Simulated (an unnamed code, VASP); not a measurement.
Ba2BiSb2 in VASP and in the unnamed code

```xyz
5
Lattice="-2.4275 3.8858 5.0040 4.8550 0.0000 0.0000 2.4275 3.8858 -5.0040" Properties=species:S:1:pos:R:3 pbc="T T T"
Bi    0.0000    0.0000    0.0000
Ba    0.0000    3.8858    2.2039
Ba    4.8550    3.8858   -2.2039
Sb    2.4275    5.4526    0.0000
Sb    2.4275    2.3191    0.0000
```

Alike in both runs: task single point; functional PBE; k mesh 4 × 4 × 4; no spin polarisation.

|  | VASP | unnamed code |
| --- | --- | --- |
| version | VASP 6.6.1 | unnamed code |
| potentials or method | VASP PAW PBE potentials, release 64 (Bi_d, Ba_sv, Sb_d_GW) | PAW plane waves |
| plane-wave cutoff (eV) | 500 | 420 |
| occupations | fermi-dirac, width 0.1 eV | fermi-dirac |
| valence electrons in the cell | 65 | 65 |

The unnamed code gave:

```
gap on the k mesh at the Fermi level (eV)                     : none
pressure (GPa)                                                : -0.2
traceless stress, the component that is largest in VASP (GPa) : 0.60
rms of the force components (eV/Å)                            : 0.024
```

Task: Estimate VASP's values.

Result: gap on the k mesh at the Fermi level (eV): none; pressure (GPa): 0.1; traceless stress, the component that is largest in VASP (GPa): 0.64; rms of the force components (eV/Å): 0.026.

Atom by atom the forces differ by 0.001 eV/Å (rms over components). A gap of «none» marks a metal or a gap that the smearing closes.

Neither program's run includes spin-orbit coupling.
